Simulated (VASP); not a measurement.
Input of a VASP 6.6.1 run:

The input INCAR:

```
PREC = Accurate ; ENCUT = 520
EDIFF = 1E-7 ; ISMEAR = 0
SIGMA = 0.1 ; LREAL = F
LASPH = T ; NELM = 100
ALGO = Normal ; ISIF = 2
LWAVE = F ; LCHARG = F
GGA = PE ; NBANDS = 42
```

KPOINTS

```
regular mesh
0
Gamma
  4 4 6
```

The input POSCAR:

```
ZrTi3C4
1.0
    3.3979412100     -4.8054145400      0.0000000000
    3.3979412100      4.8054145400      0.0000000000
    0.0000000000      0.0000000000      3.3979412100
Zr Ti C
1 3 4
Direct
    0.5000000000      0.5000000000      0.0000000000
    0.0000000000      0.0000000000      0.0000000000
    0.0000000000      0.5000000000      0.5000000000
    0.5000000000      0.0000000000      0.5000000000
    0.7500000000      0.2500000000      0.0000000000
    0.2500000000      0.7500000000      0.0000000000
    0.7500000000      0.7500000000      0.5000000000
    0.2500000000      0.2500000000      0.5000000000
```

Potentials or basis: VASP PAW PBE potentials, release 64 (Zr_sv, Ti_sv, C).

Run with:

```bash
$ cat potpaw_PBE.64/Zr_sv/POTCAR potpaw_PBE.64/Ti_sv/POTCAR potpaw_PBE.64/C/POTCAR > POTCAR
$ mpirun -np 1 vasp_std > vasp.out
```

(1) What does it give for the pressure?

(2) Estimate the largest force.

Results:

(1) -34.2 GPa.

(2) 0.713 eV/Å.

Caveat: the cell stands under tension.

Time and hardware: the PBE single point behind this (8 atoms in its input) took 2.9 min of wall time on one MPI rank of Intel Xeon Platinum 8375C (Ice Lake). The host was shared with other jobs, which can slow a run.
